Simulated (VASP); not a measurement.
CoO:

```xyz
2
Lattice="0.0000 2.1315 2.1315 2.1315 0.0000 2.1315 2.1315 2.1315 0.0000" Properties=species:S:1:pos:R:3 pbc="T T T"
Co    0.0000    0.0000    0.0000
O     2.1315    2.1315    2.1315
```

```yaml
Program: VASP 6.6.1
Task: relaxation of cell and atoms
Functional: PBEsol
Potentials_or_basis: VASP PAW PBE potentials, release 64 (Co_sv, O)
Cutoff: 700 eV
k_mesh: 11 × 11 × 11
Occupations: fermi-dirac, width 0.05 eV
Spin: collinear spin, ferromagnetic start
Starting_moments: "[2.0, 0.0] μB"
```

At the start: pressure -11.7 GPa; volume 9.68 Å³/atom.

Problem. How do energy, volume and symmetry change on relaxing?

Solution. Over 4 steps the energy falls by 24.7 meV/atom and the volume is 9.04 Å³/atom (-6.7 %); space group Fm-3m (No. 225, to 0.1 Å) before and after; moment 2.78 μB per cell.

The path:
```
step  energy change (eV)  largest force (eV/Å)  pressure (GPa)  volume (Å³)
   1              0.0000                0.0000          -11.71        19.37
   2             -0.0383                0.0000            5.00        17.45
   3             -0.0495                0.0000            0.33        18.05
   4             -0.0495                0.0000            0.01        18.08
```

Final structure:
```yaml
crystal:
  lattice:
    - [0.00000, 2.08315, 2.08315]
    - [2.08315, 0.00000, 2.08315]
    - [2.08315, 2.08315, 0.00000]
  atoms:
    - { symbol: Co, position: [0.00000, 0.00000, 0.00000] }
    - { symbol: O, position: [0.50000, 0.50000, 0.50000] }
```

Caveat: the PAW data sets were made with another functional, which shifts forces and pressure a little; a cell with one magnetic atom can't hold antiferromagnetic order, which such compounds often take.

Cost: the PBEsol cell relaxation behind this (2 atoms in its input) took 3.6 min of wall time on one MPI rank of Intel Xeon Platinum 8259CL (Skylake/Cascade Lake). The command was `mpirun -np 1 vasp_std > vasp.out`. The host was shared, so the time is rough.
